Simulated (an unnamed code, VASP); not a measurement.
TiO: VASP beside the unnamed code

```
Ti O
1.0
     0.00000    2.46929    2.46929
     2.46929    0.00000    2.46929
     2.46929    2.46929    0.00000
Ti O
1 1
Direct
  0.00000 0.00000 0.00000
  0.25000 0.25000 0.25000
```

Alike in both runs: task single point; functional PBE-based screened hybrid with a share of 0.25 of exact exchange and HFSCREEN = 0.4; k mesh 5 × 5 × 5; occupations fermi-dirac, width 0.05 eV; no spin polarisation.

|  | VASP | unnamed code |
| --- | --- | --- |
| version | VASP 6.6.1 | unnamed code |
| potentials or method | VASP PAW PBE potentials, release 64 (Ti_sv, O) | unnamed-code PAW |
| plane-wave cutoff (eV) | 520 | 420 |
| valence electrons in the cell | 18 | 18 |

|  | VASP | unnamed code | unnamed code less VASP |
| --- | --- | --- | --- |
| gap on the k mesh at the Fermi level (eV) | none | none | - |
| pressure (GPa) | -25.5 | -25.8 | -0.28 |

VASP's potentials were made for PBE, not for PBE-based screened hybrid. A gap of «none» marks a metal or a gap that the smearing closes. The functional is the same, so the differences come from potentials, cutoffs and numerics.

The k mesh is coarse, so the values compare programs but aren't converged.

Cost of the runs:

|  | VASP | unnamed code |
| --- | --- | --- |
| wall time | not given | 16 s |
| run on | 1 core | 2 threads |
| processor | Intel Xeon 8259CL | AMD EPYC 7R13 (Zen 3) |
| GPUs | none | 1 NVIDIA H100 GPU |
| launch command | `mpirun -np 1 vasp_std > vasp.out` | not recorded |

Each run was timed once on a host shared with other jobs, which can slow it. A time includes anything else that the run computed. The unnamed code was a development build. These times show the scale of the cost.
